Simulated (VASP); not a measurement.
# Ge3P5 (Pm-3m) in VASP: a series of runs, part 2 of 2

VASP 6.6.1. Earlier steps stand in the parts before.

## (3) Relaxation of cell and atoms, PBE

This run uses another cell than the first one, of 18.82 Å³/atom.

Contents of INCAR:

```
PREC = Accurate
ENCUT = 600
EDIFF = 1E-6
ISMEAR = 0
SIGMA = 0.2
LREAL = False
LASPH = True
NELM = 80
ALGO = Normal
ISIF = 3
LWAVE = False
LCHARG = False
GGA = PE
IBRION = 2
NSW = 36
EDIFFG = -0.08
```

Contents of KPOINTS:

```
Automatic mesh
0
Gamma
  3 3 3
```

Contents of POSCAR:

```
Ge3P5
1.0
    5.3200000000      0.0000000000      0.0000000000
    0.0000000000      5.3200000000      0.0000000000
    0.0000000000      0.0000000000      5.3200000000
Ge P
3 5
Direct
    0.0000000000      0.5000000000      0.5000000000
    0.5000000000      0.0000000000      0.5000000000
    0.5000000000      0.5000000000      0.0000000000
    0.5000000000      0.5000000000      0.5000000000
    0.5000000000      0.0000000000      0.0000000000
    0.0000000000      0.0000000000      0.0000000000
    0.0000000000      0.5000000000      0.0000000000
    0.0000000000      0.0000000000      0.5000000000
```

Potentials or basis: VASP PAW PBE potentials, release 64 (Ge_d, P).

Run with:

```console
cat potpaw_PBE.64/Ge_d/POTCAR potpaw_PBE.64/P/POTCAR > POTCAR
mpirun -np 1 vasp_std > vasp.out
```

OUTCAR:

```text
PREC = Accurate
   ENCUT = 600
   EDIFF = 1E-6
   ISMEAR = 0
   LREAL = False
   LASPH = True
   NELM = 80
   ISIF = 3
   GGA = PE
   IBRION = 2
   NSW = 36
   EDIFFG = -0.08

 ion  position               nearest neighbor table
   1  0.000  0.500  0.500-   4 2.66   7 2.66   8 2.66   7 2.66   8 2.66   4 2.66
   2  0.500  0.000  0.500-   4 2.66   5 2.66   8 2.66   5 2.66   4 2.66   8 2.66
   3  0.500  0.500  0.000-   4 2.66   5 2.66   7 2.66   4 2.66   5 2.66   7 2.66
   4  0.500  0.500  0.500-   1 2.66   2 2.66   3 2.66   3 2.66   2 2.66   1 2.66
   5  0.500  0.000  0.000-   2 2.66   3 2.66   6 2.66   2 2.66   3 2.66   6 2.66
   6  0.000  0.000  0.000-   5 2.66   7 2.66   8 2.66   8 2.66   7 2.66   5 2.66
   7  0.000  0.500  0.000-   1 2.66   3 2.66   6 2.66   1 2.66   6 2.66   3 2.66
   8  0.000  0.000  0.500-   1 2.66   2 2.66   6 2.66   6 2.66   1 2.66   2 2.66

  LATTYP: Found a simple cubic cell.
 ALAT       =     5.3200000000

  Lattice vectors:

 A1 = (   5.3200000000,   0.0000000000,   0.0000000000)
 A2 = (   0.0000000000,   5.3200000000,   0.0000000000)
 A3 = (   0.0000000000,   0.0000000000,   5.3200000000)

Analysis of symmetry for initial positions (statically):
=====================================================================
 Subroutine PRICEL returns:
 Original cell was already a primitive cell.

 Routine SETGRP: Setting up the symmetry group for a
 simple cubic supercell.

 Subroutine GETGRP returns: Found 48 space group operations
 (whereof 48 operations were pure point group operations)
 out of a pool of 48 trial point group operations.

The static configuration has the point symmetry O_h .

Analysis of symmetry for dynamics (positions and initial velocities):
=====================================================================
 Subroutine PRICEL returns:
 Original cell was already a primitive cell.

 Routine SETGRP: Setting up the symmetry group for a
 simple cubic supercell.

 Subroutine GETGRP returns: Found 48 space group operations
 (whereof 48 operations were pure point group operations)
[... 102 lines left out ...]
   TEBEG  =    0.0;   TEEND  =   0.0 temperature during run
   PSTRESS=    0.0 pullay stress
   NELECT =      67.0000    total number of electrons
   NUPDOWN=      -1.0000    fix difference up-down
   EMIN   =  10.00;   EMAX   =-10.00  energy-range for DOS
   EFERMI =   0.00;   METHOD = LEGACY
   ISMEAR =     0;   SIGMA  =   0.20  broadening in eV -4-tet -1-fermi 0-gaus
   EFERMI_NEDOS =   21; number of points for ismear=-14 and -15
   IALGO  =     38    algorithm
   IMIX   =      4    mixing-type and parameters
     AMIX     =   0.40;   BMIX     =  1.00
     AMIX_MAG =   1.60;   BMIX_MAG =  1.00
  volume/ion in A,a.u.               =      18.82       127.01
  Fermi-wavevector in a.u.,A,eV,Ry     =   1.249841  2.361857 21.253698  1.562103
  Thomas-Fermi vector in A             =   2.383863
   LORBIT       =      0    0 simple, 1 ext, 2 COOP (PROOUT), +10 PAW based schemes
   GGA     = PE    functional components
   LHFCALC =     F    Hartree Fock is set to
   AEXX    =    0.0000 exact exchange contribution
   IVDW    =     0    specifies the selected vdW correction
   LEPSILON=     F    determine dielectric tensor
   LRPA    =     F    only Hartree local field effects (RPA)
 conjugate gradient relaxation of ions
 non-spin polarized calculation
 Gauss-broadening in eV      SIGMA  =   0.20
  energy-cutoff  :      600.00
  volume of cell :      150.57
 maximum number of plane-waves:      5027
 NGX is ok and might be reduce to    42

--------------------------------------- Ionic step        1  -------------------------------------------

 number of electron      66.9999983 magnetization

 Free energy of the ion-electron system (eV)
  ---------------------------------------------------
  ext. energy  EPLUGINS =         0.00000000
  ---------------------------------------------------
  free energy    TOTEN  =       -39.17185829 eV

  energy without entropy =      -39.08418351  energy(sigma->0) =      -39.12802090

------------------------ aborting loop because EDIFF is reached ----------------------------------------

  FORCE on cell =-STRESS in cart. coord.  units (eV):
  Direction    XX          YY          ZZ          XY          YZ          ZX
  --------------------------------------------------------------------------------------
  -------------------------------------------------------------------------------------
  Total       -6.8923875     -6.8923875     -6.8923875     -0.0000000     -0.0000000     -0.0000000
  in kB      -73.3407546    -73.3407546    -73.3407546     -0.0000000     -0.0000000     -0.0000000
  external PRESSURE =     -73.3407546 kB  Pullay stress =       0.0000000 kB
[... 71 lines left out ...]
--------------------------------------- Ionic step        3  -------------------------------------------

 number of electron      67.0000017 magnetization

 Free energy of the ion-electron system (eV)
  ---------------------------------------------------
  ext. energy  EPLUGINS =         0.00000000
  ---------------------------------------------------
  free energy    TOTEN  =       -39.53047545 eV

  energy without entropy =      -39.45062388  energy(sigma->0) =      -39.49054966

 E-fermi :   7.1987     XC(G=0): -10.9977

 val. band max:        7.1149220512   @ k =   0.3333   0.3333   0.0000
 cond. band min:       7.3690004776   @ k =   0.3333   0.3333   0.0000
 fundamental gap:      0.2540784264
 Fermi energy:         7.1987273362

 k-point     1 :       0.0000    0.0000    0.0000
  band No.  band energies     occupation
      1     -17.0215      2.00000
      2     -17.0159      2.00000
      3     -17.0159      2.00000
      4     -16.9933      2.00000
      5     -16.9927      2.00000
      6     -16.9927      2.00000
[... 196 lines left out ...]
  FREE ENERGIE OF THE ION-ELECTRON SYSTEM (eV)
  ---------------------------------------------------
  free  energy   TOTEN  =       -39.5304754503 eV

  energy  without entropy=      -39.4506238792  energy(sigma->0) =      -39.49054966

 reached required accuracy - stopping structural energy minimisation
```

OSZICAR:

```text
N       E                     dE             d eps       ncg     rms          rms(c)
DAV:   1     0.694411189953E+03    0.69441E+03   -0.32847E+04   392   0.371E+03
DAV:   2     0.941122392381E+02   -0.60030E+03   -0.58064E+03   320   0.100E+03
DAV:   3    -0.303755395856E+02   -0.12449E+03   -0.12142E+03   376   0.224E+02
[... 25 lines left out ...]
DAV:   4    -0.395313715914E+02    0.40626E-02   -0.90417E-03   416   0.117E+00    0.197E-01
DAV:   5    -0.395304770483E+02    0.89454E-03   -0.11519E-03   392   0.360E-01    0.520E-02
DAV:   6    -0.395304819681E+02   -0.49198E-05   -0.93665E-05   424   0.104E-01    0.238E-02
DAV:   7    -0.395304764496E+02    0.55185E-05   -0.11141E-05   376   0.284E-02    0.666E-03
DAV:   8    -0.395304754503E+02    0.99929E-06   -0.23150E-06   208   0.187E-02
   3 F= -.39530475E+02 E0= -.39490550E+02  d E =-.358617E+00
```

Run time: 51 s. Hardware: 1 thread of Intel Xeon 6975P-C (Granite Rapids), shared host; peak memory 0.34 GiB.

What came out:

```yaml
Free_energy: -39.5305 eV
Relaxed_volume: 17.03 Å³/atom
Relaxed_cell: a = 5.146 Å, b = 5.146 Å, c = 5.146 Å, α = 90.00°, β = 90.00°, γ = 90.00°
Space_group_after_relaxing_to_0.1_Å: Pm-3m (No. 221)
Energy_gained_by_relaxing: 44.8 meV/atom
Ionic_steps: 3
Pressure_after_relaxing: 0.1 GPa
Band_gap_on_the_k_mesh: zero (an odd number of electrons rules out a gap without spin polarisation)
```

The path:
| step | energy change (eV) | largest force (eV/Å) | pressure (GPa) | volume (Å³) |
| --- | --- | --- | --- | --- |
| 1 | 0.0000 | 0.0000 | -7.33 | 150.57 |
| 2 | -0.3274 | 0.0000 | 2.74 | 132.56 |
| 3 | -0.3586 | 0.0000 | 0.06 | 136.27 |

Final structure:
```xyz
8
Lattice="5.1460 0.0000 0.0000 0.0000 5.1460 0.0000 0.0000 0.0000 5.1460" Properties=species:S:1:pos:R:3 pbc="T T T"
Ge    0.0000    2.5730    2.5730
Ge    2.5730    0.0000    2.5730
Ge    2.5730    2.5730    0.0000
P     2.5730    2.5730    2.5730
P     2.5730    0.0000    0.0000
P     0.0000    0.0000    0.0000
P     0.0000    2.5730    0.0000
P     0.0000    0.0000    2.5730
```

Levels at points of the mesh, in eV from the Fermi level:
```
           k point  band 32  band 33  band 34  band 35  band 36  band 37
(0.00, 0.00, 0.00)    -1.08    -0.88    -0.88    -0.88     2.56     2.56
```

Caveat: the k points lie up to 0.41 Å⁻¹ apart in the final cell, too coarse for converged energies and pressures of a metal; an odd number of electrons without spin polarisation forces a metal; a magnetic or distorted state may lie lower.

## (4) Relaxation of cell and atoms, PBE

This run uses another cell than the first one, of 21.12 Å³/atom.

Contents of INCAR:

```
SYSTEM = Ge3P5
PREC = Accurate
ENCUT = 500
EDIFF = 1E-7
ISMEAR = 0
SIGMA = 0.2
LREAL = .FALSE.
LASPH = .TRUE.
NELM = 120
ALGO = Normal
ISIF = 3
LWAVE = .FALSE.
LCHARG = .FALSE.
GGA = PE
IBRION = 2
NSW = 36
EDIFFG = -0.08
GGA_COMPAT = .FALSE.
NELMIN = 4
```

Contents of KPOINTS:

```
Automatic mesh
0
G
  3 3 3
  0 0 0
```

Contents of POSCAR:

```
Ge3P5
1.0
    5.5285555800      0.0000000000      0.0000000000
    0.0000000000      5.5285555800      0.0000000000
    0.0000000000      0.0000000000      5.5285555800
Ge P
3 5
Direct
    0.5000000000      0.0000000000      0.0000000000
    0.0000000000      0.5000000000      0.0000000000
    0.0000000000      0.0000000000      0.5000000000
    0.0000000000      0.5000000000      0.5000000000
    0.5000000000      0.0000000000      0.5000000000
    0.5000000000      0.5000000000      0.0000000000
    0.5000000000      0.5000000000      0.5000000000
    0.0000000000      0.0000000000      0.0000000000
```

Run with:

```console
cat potpaw_PBE.64/Ge_d/POTCAR potpaw_PBE.64/P/POTCAR > POTCAR
mpirun -np 1 vasp_std > vasp.out
```

It took 1.7 min on 1 thread of Intel Xeon 8481C, shared host; peak memory 0.26 GiB.

The run converged. Its results:

| Property | Result |
| --- | --- |
| Free energy | -39.5335 eV |
| Relaxed volume | 17.03 Å³/atom |
| Relaxed cell | a = 5.146 Å, b = 5.146 Å, c = 5.146 Å, α = 90.00°, β = 90.00°, γ = 90.00° |
| Space group after relaxing (to 0.1 Å) | Pm-3m (No. 221) |
| Energy gained by relaxing | 189.5 meV/atom |
| Ionic steps | 3 |
| Pressure after relaxing | 0.0 GPa |
| Band gap on the k mesh | zero (an odd number of electrons rules out a gap without spin polarisation) |

Step by step:
```csv
step,energy change (eV),largest force (eV/Å),pressure (GPa),volume (Å³)
1,0.0000,0.0000,-12.19,168.98
2,-1.4863,0.0000,2.69,132.66
3,-1.5161,0.0000,0.05,136.26
```

Final structure:
```
Ge P
1.0
     5.14581    0.00000    0.00000
     0.00000    5.14581    0.00000
     0.00000    0.00000    5.14581
Ge P
3 5
Cartesian
  2.5729 0.0000 0.0000
  0.0000 2.5729 0.0000
  0.0000 0.0000 2.5729
  0.0000 2.5729 2.5729
  2.5729 0.0000 2.5729
  2.5729 2.5729 0.0000
  2.5729 2.5729 2.5729
  0.0000 0.0000 0.0000
```

Levels at points of the mesh, in eV from the Fermi level:
| k point | band 32 | band 33 | band 34 | band 35 | band 36 | band 37 |
| --- | --- | --- | --- | --- | --- | --- |
| (0.00, 0.00, 0.00) | -1.08 | -0.88 | -0.88 | -0.88 | 2.56 | 2.56 |

Caveat: the k points lie up to 0.41 Å⁻¹ apart in the final cell, too coarse for converged energies and pressures of a metal; the volume moved by over 15 % at a fixed basis, so the end points are rough; an odd number of electrons without spin polarisation forces a metal; a magnetic or distorted state may lie lower.

## (5) Overview

```tsv
task	cell	k mesh	cutoff (eV)	smearing	gap on the mesh (eV)	pressure (GPa)	relaxed volume (Å³/atom)
single point	a = 5.122 Å, 8 atoms	6 × 6 × 6	520	gaussian 0.1 eV	none	-0.1	-
relaxation of cell and atoms	relaxed from a = 5.320 Å, 8 atoms	3 × 3 × 3	600	gaussian 0.2 eV	none	0.1	17.03
relaxation of cell and atoms	relaxed from a = 5.529 Å, 8 atoms	3 × 3 × 3	500	gaussian 0.2 eV	none	0.0	17.03
```

Alike in all rows: level PBE; potentials or basis VASP PAW PBE potentials, release 64 (Ge_d, P); no spin polarisation.

Caveats: some runs use coarse meshes; an odd number of electrons without spin polarisation forces a metal; a magnetic or distorted state may lie lower; the volume moved by over 15 % at a fixed basis, so the end points are rough (at least some runs).

Total energies depend on the potentials used, so only differences within one code and one set of settings carry meaning.

The gap in the log of VASP goes by the Fermi energy; the results here count the filled bands.